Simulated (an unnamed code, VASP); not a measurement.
**CdTe: VASP beside the unnamed code**

```
Cd Te
1.0
     0.00000    3.30947    3.30947
     3.30947    0.00000    3.30947
     3.30947    3.30947    0.00000
Cd Te
1 1
Direct
  0.00000 0.00000 0.00000
  0.26813 0.23187 0.26813
```

Alike in both runs: task single point; functional PBE; k mesh 10 × 10 × 10; occupations gaussian, width 0.05 eV; non-collinear spin, spin-orbit coupling.

```csv
,VASP,unnamed code
version,VASP 6.6.1,unnamed code
potentials or method,"VASP PAW PBE potentials, release 64 (Cd, Te), cutoff 520 eV","plane waves, PAW"
valence electrons in the cell,18,36
```

|  | VASP | unnamed code | unnamed code less VASP |
| --- | --- | --- | --- |
| pressure (GPa) | 0.3 | 0.2 | -0.13 |
| traceless stress, the component that is largest in VASP (GPa) | -1.26 | -1.22 | +0.034 |
| rms of the force components (eV/Å) | 0.260 | 0.256 | -0.0046 |

Atom by atom the forces differ by 0.005 eV/Å (rms over components). The functional is the same, so the differences come from potentials, cutoffs and numerics. VASP's potentials hold 18 valence electrons a cell and the unnamed code's 36, so a difference there can come from the potentials and not from the codes.

Time and hardware:

|  | VASP | unnamed code |
| --- | --- | --- |
| wall time | not given | 44 s |
| run on | 1 core | 4 threads |
| processor | virtual AMD Turin | Arm Neoverse V1 |
| launch command | `mpirun -np 1 vasp_ncl > vasp.out` | `dft run input.yaml --threads 4 --pin off --max-ram 7168MiB --backend cpu --events-out ev --progress --plain --runs-dir out` |

Each time is that of a single run on a host shared with other jobs, which can slow it. A run may also have computed things that aren't shown. The unnamed code was a development build.
